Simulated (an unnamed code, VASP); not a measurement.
P: VASP beside the unnamed code

```
P
1.0
     3.27281    0.00000    0.00000
    -1.63641    2.83434    0.00000
     0.00000    0.00000   26.15188
P
2
Direct
  0.33333 0.66667 0.32411
  0.66667 0.33333 0.37090
```

Alike in both runs: task single point; functional HF; k mesh 6 × 6 × 1; no spin polarisation.

|  | VASP | unnamed code |
| --- | --- | --- |
| version | VASP 6.6.1 | unnamed code |
| potentials or method | VASP PAW PBE potentials, release 64 (P) | plane waves, PAW |
| plane-wave cutoff (eV) | 520 | 420 |
| occupations | gaussian, width 0.01 eV | fixed |
| valence electrons in the cell | 10 | 10 |

```tsv
	VASP	unnamed code	unnamed code less VASP
gap on the k mesh at the Fermi level (eV)	8.75	8.66	-0.087
rms of the force components (eV/Å)	0.699	0.557	-0.1418
```

VASP's potentials were made for PBE, not for HF. Atom by atom the forces differ by 0.142 eV/Å (rms over components). The unnamed code's warnings: stress exchange threshold loose, stress scf threshold loose.

How long it took:

- unnamed code: 17 s of wall time on 1 NVIDIA H100 GPU, with 2 threads of an AMD EPYC 7R13 (Zen 3).

Each time is that of a single run on a host shared with other jobs, which can slow it. A run may also have computed things that aren't shown. The unnamed code was a development build.
